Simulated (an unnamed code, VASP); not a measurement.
Pb2O: VASP beside the unnamed code

```
Pb O
1.0
     5.30217    0.00000    0.00000
     0.00000    5.30217    0.00000
     0.00000    0.00000    5.30217
Pb O
4 2
Direct
  0.25000 0.25000 0.25000
  0.75000 0.75000 0.25000
  0.25000 0.75000 0.75000
  0.75000 0.25000 0.75000
  0.00000 0.00000 0.00000
  0.50000 0.50000 0.50000
```

Alike in both runs: functional r2SCAN; k mesh 6 × 6 × 6; occupations fermi-dirac, width 0.1 eV; no spin polarisation.

The unnamed code relaxed the structure, and its values are those at the end. VASP's run is a single point on that final structure, the one shown.

```csv
,VASP,unnamed code
version,VASP 6.6.1,unnamed code
potentials or method,"VASP PAW PBE potentials, release 64 (Pb_d, O)",PAW plane waves
plane-wave cutoff (eV),520,500
valence electrons in the cell,68,68
```

```tsv
	VASP	unnamed code	unnamed code less VASP
pressure (GPa)	4.0	3.8	-0.22
```

VASP's potentials were made for PBE, not for r2SCAN. The unnamed code's warnings: stress scf threshold loose.

Spin-orbit coupling is off throughout.

Cost of the runs:

- unnamed code: 8.2 s of wall time on 2 threads of an AMD EPYC 9R45 (Zen 5), started by `dft run input.yaml --threads 2 --pin off --max-ram 5632MiB --backend cpu --events-out ev --progress --plain --runs-dir out`.

Each run was timed once on a shared host, so it is rough. The unnamed code's time covers its whole relaxation. The unnamed code was a development build. These times show the scale of the cost.
